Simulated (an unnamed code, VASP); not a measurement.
# Two plane-wave programs on Bi

```xyz
1
Lattice="-2.0441 2.0441 2.0441 2.0441 -2.0441 2.0441 2.0441 2.0441 -2.0441" Properties=species:S:1:pos:R:3 pbc="T T T"
Bi    0.0000    0.0000    0.0000
```

Alike in both runs: task single point; functional r2SCAN; k mesh 16 × 16 × 16; occupations gaussian, width 0.1 eV; no spin polarisation.

|  | VASP | unnamed code |
| --- | --- | --- |
| version | VASP 6.6.1 | unnamed code |
| potentials or method | VASP PAW PBE potentials, release 64 (Bi_d) | scalar-relativistic, plane waves, PAW |
| plane-wave cutoff (eV) | 520 | 500 |
| valence electrons in the cell | 15 | 15 |

```tsv
	VASP	unnamed code	unnamed code less VASP
gap on the k mesh at the Fermi level (eV)	none	none	-
pressure (GPa)	-4.1	-4.1	+0.04
```

VASP's potentials were made for PBE, not for r2SCAN. A gap of «none» marks a metal or a gap that the smearing closes. With one functional, cell and mesh, what is left measures potentials, basis and numerics.

Neither program's run includes spin-orbit coupling.

Time and hardware:

|  | VASP | unnamed code |
| --- | --- | --- |
| wall time | not given | 9.2 s |
| run on | 1 core | 1 thread |
| processor | Intel Xeon 6975P-C (Granite Rapids) | Intel Xeon Platinum 8259CL (Skylake/Cascade Lake) |
| launch command | `mpirun -np 1 vasp_std > vasp.out` | `dft run input.yaml --threads 1 --pin off --max-ram 2560MiB --backend cpu --events-out ev --progress --plain --runs-dir out` |

Each run was timed once on a host shared with other jobs, which can slow it. A time includes anything else that the run computed. The unnamed code was a development build.
